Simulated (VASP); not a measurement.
TeI2:

```
Te I
1.0
     8.86229    0.00000    0.00000
     0.00000    8.86229    0.00000
     0.00000    0.00000    4.17631
Te I
2 4
Direct
  0.00000 0.00000 0.00000
  0.50000 0.50000 0.50000
  0.32771 0.32771 0.00000
  0.67229 0.67229 0.00000
  0.17229 0.82771 0.50000
  0.82771 0.17229 0.50000
```

Base run:

```yaml
Program: VASP 6.6.1
Functional: PBEsol
Potentials_or_basis: VASP PAW PBE potentials, release 64 (Te, I)
Cutoff: 500 eV
k_mesh: 2 × 2 × 5
Occupations: gaussian, width 0.1 eV
Spin: no spin polarisation
```

Its results: band gap on the k mesh 0.68 eV; pressure -0.9 GPa; largest force 0.173 eV/Å.

**Question.** The run is repeated on the same cell with these changes: functional from PBEsol to LDA; potentials or basis from VASP PAW PBE potentials, release 64 (Te, I) to VASP PAW LDA potentials, release 64 (Te, I). What comes out?

**Answer.** Band gap on the k mesh 0.62 eV; pressure -1.6 GPa; largest force 0.230 eV/Å.

Caveats: spin-orbit coupling is left out, which moves the levels of the heavy elements; the PAW data sets were made with another functional, which shifts forces and pressure a little (at least some runs).

A k mesh can miss the band edges.

Wall-clock times with 6 atoms in the input: LDA single point, 90 s; PBEsol single point, 1.9 min. They ran on one MPI rank of Intel Xeon 8481C. Launch command: `mpirun -np 1 vasp_std > vasp.out`. This isn't a like-for-like benchmark. The hosts were shared, so the times are rough.
